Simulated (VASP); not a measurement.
# Co (P6_3/mmc) in VASP: elastic constants with PBE

Aim: the elastic constants of Co with PBE.

All numbers are computed with VASP 6.6.1; they aren't measurements. Logs are shortened: lines on timing, memory, paths and dates and some standing lists are left out, and cuts for length are marked.

### Step 1. The cell of the first run

It takes space group P6_3/mmc (No. 194, hexagonal). The conventional cell has a = 2.471 Å, b = 2.471 Å, c = 8.088 Å, α = 90.00°, β = 90.00°, γ = 120.00°. Within 3.3 Å of Co (site symmetry -6m2) lie 12 Co at 2.47 Å. Within 3.3 Å of Co (site symmetry -3m) lie 12 Co at 2.47 Å.

### Step 2. Elastic constants, PBE, collinear spin, ferromagnetic start

Contents of INCAR:

```
PREC = Accurate ; ENCUT = 600
EDIFF = 1E-8 ; ISMEAR = -1
SIGMA = 0.05 ; LREAL = False
LASPH = True ; NELM = 200
ALGO = Normal ; ISIF = 3
LWAVE = False ; LCHARG = False
ISPIN = 2 ; MAGMOM = 2 2 2 2
LORBIT = 11 ; LMAXMIX = 4
GGA = PE ; IBRION = 6
NFREE = 2 ; POTIM = 0.015
NSW = 1 ; GGA_COMPAT = False
KPAR = 4
```

Contents of KPOINTS:

```
regular mesh
0
Gamma
  10 10 3
```

Contents of POSCAR:

```
Co
1.0
    2.4705617809      0.0000000000      0.0000000000
   -1.2352808905      2.1395692639      0.0000000000
    0.0000000000      0.0000000000      8.0882338000
Co
4
Direct
    0.6666666667      0.3333333333      0.7500000000
    0.0000000000      0.0000000000      0.5000000000
    0.3333333333      0.6666666667      0.2500000000
    0.0000000000      0.0000000000      0.0000000000
```

Potentials or basis: VASP PAW PBE potentials, release 64 (Co).

The run is started by

```
cat potpaw_PBE.64/Co/POTCAR > POTCAR
mpirun -np 4 vasp_std > vasp.out
```

OUTCAR:

```text
PREC = Accurate
   ENCUT = 600
   EDIFF = 1E-8
   ISMEAR = -1
   LREAL = False
   LASPH = True
   NELM = 200
   ISIF = 3
   ISPIN = 2
   LORBIT = 11
   GGA = PE
   IBRION = 6
   NFREE = 2
   POTIM = 0.015
   NSW = 1

 ion  position               nearest neighbor table
   1  0.667  0.333  0.750-   2 2.47   4 2.47   2 2.47   4 2.47   2 2.47   4 2.47
   2  0.000  0.000  0.500-   1 2.47   3 2.47   1 2.47   3 2.47   1 2.47   3 2.47
   3  0.333  0.667  0.250-   2 2.47   4 2.47   2 2.47   4 2.47   2 2.47   4 2.47
   4  0.000  0.000  0.000-   1 2.47   3 2.47   1 2.47   3 2.47   1 2.47   3 2.47

  LATTYP: Found a hexagonal cell.
 ALAT       =     2.4705617809
 C/A-ratio  =     3.2738439745

  Lattice vectors:

 A1 = (   2.4705617809,   0.0000000000,   0.0000000000)
 A2 = (  -1.2352808905,   2.1395692639,   0.0000000000)
 A3 = (   0.0000000000,   0.0000000000,   8.0882338000)

Analysis of symmetry for initial positions (statically):
=====================================================================
 Subroutine PRICEL returns:
 Original cell was already a primitive cell.

 Routine SETGRP: Setting up the symmetry group for a
 hexagonal supercell.

 Subroutine GETGRP returns: Found 24 space group operations
 (whereof 12 operations were pure point group operations)
 out of a pool of 24 trial point group operations.

The static configuration has the point symmetry D_3d.
 The point group associated with its full space group is D_6h.

Analysis of symmetry for dynamics (positions and initial velocities):
=====================================================================
 Subroutine PRICEL returns:
 Original cell was already a primitive cell.

 Routine SETGRP: Setting up the symmetry group for a
 hexagonal supercell.

 Subroutine GETGRP returns: Found 24 space group operations
 (whereof 12 operations were pure point group operations)
 out of a pool of 24 trial point group operations.

The dynamic configuration has the point symmetry D_3d.
 The point group associated with its full space group is D_6h.

Analysis of structural, dynamic, and magnetic symmetry:
=====================================================================
 Subroutine PRICEL returns:
 Original cell was already a primitive cell.

 Routine SETGRP: Setting up the symmetry group for a
 hexagonal supercell.

 Subroutine GETGRP returns: Found 24 space group operations
 (whereof 12 operations were pure point group operations)
 out of a pool of 24 trial point group operations.

The overall configuration has the point symmetry D_3d.
 The point group associated with its full space group is D_6h.

 Subroutine INISYM returns: Found 24 space group operations
 (whereof 12 operations are pure point group operations),
 and found     1 'primitive' translations

----------------------------------------------------------------------------------------

                                     Primitive cell

  volume of cell :      42.7539

  direct lattice vectors                    reciprocal lattice vectors
     2.470561781  0.000000000  0.000000000     0.404766239  0.233691897  0.000000000
    -1.235280890  2.139569264  0.000000000     0.000000000  0.467383794  0.000000000
     0.000000000  0.000000000  8.088233800     0.000000000  0.000000000  0.123636386

  length of vectors
     2.470561781  2.470561781  8.088233800     0.467383794  0.467383794  0.123636386

  position of ions in fractional coordinates (direct lattice)
     0.666666667  0.333333333  0.750000000
     0.000000000  0.000000000  0.500000000
     0.333333333  0.666666667  0.250000000
     0.000000000  0.000000000  0.000000000

  ion indices of the primitive-cell ions
   primitive index   ion index
                 1           1
                 2           2
                 3           3
                 4           4

----------------------------------------------------------------------------------------

 KPOINTS: regular mesh
[... 90 lines left out ...]
  Fermi-wavevector in a.u.,A,eV,Ry     =   1.545908  2.921343 32.515647  2.389833
  Thomas-Fermi vector in A             =   2.651220
   LORBIT       =     11    0 simple, 1 ext, 2 COOP (PROOUT), +10 PAW based schemes
   GGA     = PE    functional components
   LHFCALC =     F    Hartree Fock is set to
   AEXX    =    0.0000 exact exchange contribution
   IVDW    =     0    specifies the selected vdW correction
   LEPSILON=     F    determine dielectric tensor
   LRPA    =     F    only Hartree local field effects (RPA)
 finite differences with symmetry
 spin polarized calculation
  energy-cutoff  :      600.00
  volume of cell :       42.75
 maximum number of plane-waves:      1453
 NGX is ok and might be reduce to    20

--------------------------------------- Ionic step        1  -------------------------------------------

 number of electron      36.0000004 magnetization       6.6550914

 Free energy of the ion-electron system (eV)
  ---------------------------------------------------
  ext. energy  EPLUGINS =         0.00000000
  ---------------------------------------------------
  free energy    TOTEN  =       -28.13481963 eV

  energy without entropy =      -28.10913380  energy(sigma->0) =      -28.12197671

------------------------ aborting loop because EDIFF is reached ----------------------------------------

  FORCE on cell =-STRESS in cart. coord.  units (eV):
  Direction    XX          YY          ZZ          XY          YZ          ZX
  --------------------------------------------------------------------------------------
  -------------------------------------------------------------------------------------
  Total        1.3729785      1.3729785      0.4796513     -0.0000000     -0.0000000      0.0000000
  in kB       51.4515614     51.4515614     17.9746512     -0.0000000     -0.0000000      0.0000000
  external PRESSURE =      40.2925914 kB  Pullay stress =       0.0000000 kB
[... 95 lines left out ...]
  FREE ENERGIE OF THE ION-ELECTRON SYSTEM (eV)
  ---------------------------------------------------
  free  energy   TOTEN  =       -28.1009410406 eV

  energy  without entropy=      -28.0751503285  energy(sigma->0) =      -28.08804568

[... ionic steps 4 to 18 ...]

--------------------------------------- Ionic step       19  -------------------------------------------

 number of electron      36.0000005 magnetization       6.6550837

------------------------ aborting loop because EDIFF is reached ----------------------------------------
[... 71 lines left out ...]
--------------------------------------- Ionic step       21  -------------------------------------------

 number of electron      36.0000003 magnetization       6.6550238

 Free energy of the ion-electron system (eV)
  ---------------------------------------------------
  ext. energy  EPLUGINS =         0.00000000
  ---------------------------------------------------
  free energy    TOTEN  =       -28.13384879 eV

  energy without entropy =      -28.10818732  energy(sigma->0) =      -28.12101806

 E-fermi :  10.5225     XC(G=0): -13.4929

 val. band max:       10.4938012595   @ k =   0.2000   0.0000   0.3333
 cond. band min:      10.5482082345   @ k =   0.1000   0.1000   0.3333
 fundamental gap:      0.0544069750
 Fermi energy:        10.5224657766

 spin component 1

 k-point     1 :       0.0000    0.0000    0.0000
  band No.  band energies     occupation
      1       1.4616      1.00000
      2       3.6712      1.00000
      3       3.7072      1.00000
      4       5.2527      1.00000
      5       7.4438      1.00000
      6       7.4900      1.00000
[... 685 lines left out ...]
     25      17.8092      0.00000
     26      18.1372      0.00000

 [... further k-points ...]

 spin component 2

 k-point     1 :       0.0000    0.0000    0.0000
  band No.  band energies     occupation
      1       1.4835      1.00000
      2       3.7727      1.00000
      3       3.7968      1.00000
      4       6.1951      1.00000
      5       8.7968      1.00000
      6       8.8763      1.00000
[... 718 lines left out ...]
  FREE ENERGIE OF THE ION-ELECTRON SYSTEM (eV)
  ---------------------------------------------------
  free  energy   TOTEN  =       -28.1338487927 eV

  energy  without entropy=      -28.1081873176  energy(sigma->0) =      -28.12101806

 INTERNAL STRAIN TENSORS FROM STRAINED CELLS
 ============================================

 INTERNAL STRAIN TENSOR FOR ION    1 for displacements in x,y,z  (eV/Angst):
          X           Y           Z          XY          YZ          ZX
  --------------------------------------------------------------------------------
  x     0.00000    -0.00000    -0.00000    -3.19918     0.00000    -0.00000
  y    -3.20268     3.19100     0.00000    -0.00001    -0.00004     0.00001
  z     0.00000     0.00000     0.00000    -0.00000    -0.00245    -0.00000

 INTERNAL STRAIN TENSORS FROM DISPLACED ATOMS
 ============================================

 INTERNAL STRAIN TENSOR FOR ION    1 for displacements in x,y,z  (eV/Angst):
          X           Y           Z          XY          YZ          ZX
  --------------------------------------------------------------------------------
  x     0.00000    -0.00000    -0.00000    -3.20346     0.00000     0.00000
  y    -3.20346     3.20346     0.00000    -0.00000     0.00000     0.00000
  z    -0.00000    -0.00000     0.00000    -0.00000     0.00000     0.00000

 INTERNAL STRAIN TENSOR FOR ION    4 for displacements in x,y,z  (eV/Angst):
          X           Y           Z          XY          YZ          ZX
  --------------------------------------------------------------------------------
  x     0.00000     0.00000     0.00000     0.00000     0.00000     0.00000
  y     0.00000     0.00000     0.00000     0.00000     0.00000     0.00000
  z     0.00000     0.00000     0.00000     0.00000     0.00000     0.00000

 Eigenvectors and eigenvalues of the dynamical matrix
 ----------------------------------------------------

   1 f  =    7.146997 THz    44.905908 2PiTHz  238.398167 cm-1    29.557592 meV
             X         Y         Z           dx          dy          dz
      1.235281  0.713190  6.066175    -0.000000    0.000000    0.707107
      0.000000  0.000000  4.044117     0.000000    0.000000    0.000000
     -0.000000  1.426380  2.022058     0.000000    0.000000   -0.707107
      0.000000  0.000000  0.000000    -0.000000   -0.000000    0.000000
[... 71 lines left out ...]
  12 f/i=    0.000149 THz     0.000936 2PiTHz    0.004971 cm-1     0.000616 meV
             X         Y         Z           dx          dy          dz
      1.235281  0.713190  6.066175    -0.458078   -0.200366   -0.000000
      0.000000  0.000000  4.044117    -0.458111   -0.200381   -0.000000
     -0.000000  1.426380  2.022058    -0.458078   -0.200366   -0.000000
      0.000000  0.000000  0.000000    -0.458111   -0.200381   -0.000000

--------------------------------------------------------------------------------------------------------

 ELASTIC MODULI CONTR FROM IONIC RELAXATION (kBar)
 Direction    XX          YY          ZZ          XY          YZ          ZX
 --------------------------------------------------------------------------------
 XX        -294.2933    294.2933      0.0000      0.0000      0.0000      0.0000
 YY         294.2933   -294.2933     -0.0000      0.0000      0.0000     -0.0000
 ZZ           0.0000     -0.0000     -0.0000     -0.0000      0.0000     -0.0000
 XY           0.0000      0.0000     -0.0000   -294.2933      0.0000      0.0000
 YZ           0.0000      0.0000      0.0000      0.0000      0.0000      0.0000
 ZX           0.0000     -0.0000     -0.0000      0.0000      0.0000     -0.0000
 --------------------------------------------------------------------------------

 TOTAL ELASTIC MODULI (kBar)
 Direction    XX          YY          ZZ          XY          YZ          ZX
 --------------------------------------------------------------------------------
 XX        3906.0870   1977.0807   1154.0401     -0.0000      0.0000     -0.0000
 YY        1977.0807   3906.0870   1154.0401     -0.0000      0.0000      0.0000
 ZZ        1154.0401   1154.0401   4313.1630     -0.0000      0.0000     -0.0000
 XY          -0.0000     -0.0000     -0.0000    964.5032     -0.0000     -0.0000
 YZ           0.0000      0.0000      0.0000     -0.0000    920.6478     -0.0000
 ZX           0.0000     -0.0000     -0.0000      0.0000     -0.0000    920.6477
 --------------------------------------------------------------------------------

 total charge

# of ion       s       p       d       tot
------------------------------------------
    1        0.497   0.539   7.262   8.299
    2        0.498   0.536   7.270   8.304
    3        0.497   0.539   7.262   8.299
    4        0.498   0.536   7.270   8.304
--------------------------------------------------
tot          1.991   2.150  29.063  33.205

 magnetization (x)

# of ion       s       p       d       tot
------------------------------------------
    1       -0.012  -0.051   1.748   1.684
    2       -0.012  -0.048   1.733   1.672
    3       -0.012  -0.051   1.748   1.684
    4       -0.012  -0.048   1.733   1.672
--------------------------------------------------
tot         -0.049  -0.200   6.961   6.713
```

Wall time 29 min (4 MPI ranks of Oxide Virtual Turin-like, shared host); peak memory 0.47 GiB.

Results:

| Quantity | Value |
| --- | --- |
| Net moment | 6.66 μB per cell |
| Site moments | Co +1.68, +1.67 (each value once) μB |
| Valence electrons inside the program's atomic spheres | Co 8.30 |
| Voigt bulk modulus | 234 GPa |
| Highest phonon frequency at Γ | 238 cm⁻¹ |

Phonon frequencies in cm⁻¹ (negative: imaginary):
| q point | frequencies |
| --- | --- |
| (0.000, 0.000, 0.000) | 0 0 0 110 110 112 112 136 136 229 234 238 |

Elastic tensor in Voigt notation (GPa, in the Cartesian axes of the cell as first typed):
```
396 203 119   0   0   0
203 396 119   0   0   0
119 119 433   0   0   0
  0   0   0  92   0   0
  0   0   0   0  92   0
  0   0   0   0   0  96
```

Clamped-ion elastic tensor (GPa):
```
425 173 119   0   0   0
173 425 119   0   0   0
119 119 433   0   0   0
  0   0   0  92   0   0
  0   0   0   0  92   0
  0   0   0   0   0 126
```

On the elastic constants: the pressures along x, y and z are 5.1, 5.1 and 1.8 GPa, from OUTCAR's first "in kB" line. VASP's IBRION = 6 tables leave the pressure out of the nine constants of the upper-left block (C11, C12, …, C33). This is a convention, and it matters only for a stressed cell: the moduli and the test of stability need the slopes of stress against strain, which include it. So each of those nine had the mean of the pressures along its two axes added, and the others, such as C44, are unchanged. For a stress that isn't hydrostatic this is approximate, and the constants may still be off by about 3.3 GPa. That makes C11 396 GPa in place of 391, and the Voigt bulk modulus 234 GPa in place of 230. The table in the OUTCAR excerpt is as VASP printed it.

Caveat: the cell is under stress, which shifts elastic constants.
